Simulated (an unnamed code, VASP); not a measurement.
PdPt2Se6: VASP beside the unnamed code

```
CELL_PARAMETERS angstrom
3.24711 1.87472 6.24876
-3.24711 1.87472 6.24876
0.00000 -3.74944 6.24876
ATOMIC_POSITIONS crystal
Pd 0.00000 0.00000 0.00000
Pt 0.33328 0.33328 0.33328
Pt 0.66672 0.66672 0.66672
Se 0.06988 0.73609 0.40323
Se 0.40323 0.06988 0.73609
Se 0.73609 0.40323 0.06988
Se 0.26391 0.59677 0.93012
Se 0.59677 0.93012 0.26391
Se 0.93012 0.26391 0.59677
```

Alike in both runs: functional PBE; k mesh 6 × 6 × 6; occupations gaussian, width 0.02 eV; no spin polarisation.

The unnamed code relaxed the structure, and its values are those at the end. VASP's run is a single point on that final structure, the one shown.

|  | VASP | unnamed code |
| --- | --- | --- |
| version | VASP 6.6.1 | unnamed code |
| potentials or method | VASP PAW PBE potentials, release 64 (Pd, Pt, Se), cutoff 520 eV | scalar-relativistic, plane waves, PAW |
| valence electrons in the cell | 66 | 150 |

VASP gave:

```
gap on the k mesh at the Fermi level (eV) : 0.55
least direct gap on the mesh (eV)         : 0.78
pressure (GPa)                            : 0.0
```

Q: What did the unnamed code give for the same quantities?

A: gap on the k mesh at the Fermi level (eV): 0.56; least direct gap on the mesh (eV): 0.79; pressure (GPa): 0.0.

VASP's potentials hold 66 valence electrons a cell and the unnamed code's 150, so a difference there can come from the potentials and not from the codes.

Neither program's run includes spin-orbit coupling.

Run times:

|  | VASP | unnamed code |
| --- | --- | --- |
| wall time | not given | 8.4 min |
| run on | 1 core | 1 thread |
| processor | Intel Xeon Platinum 8488C (Sapphire Rapids) | Arm Neoverse V2 |
| launch command | `mpirun -np 1 vasp_std > vasp.out` | `dft run input.yaml --threads 1 --pin off --max-ram 2560MiB --backend cpu --events-out ev --progress --plain --runs-dir out` |

Each run was timed once on a host shared with other jobs, which can slow it. The unnamed code's time covers its whole relaxation, of 10 steps. The unnamed code was a development build. These times show the scale of the cost.
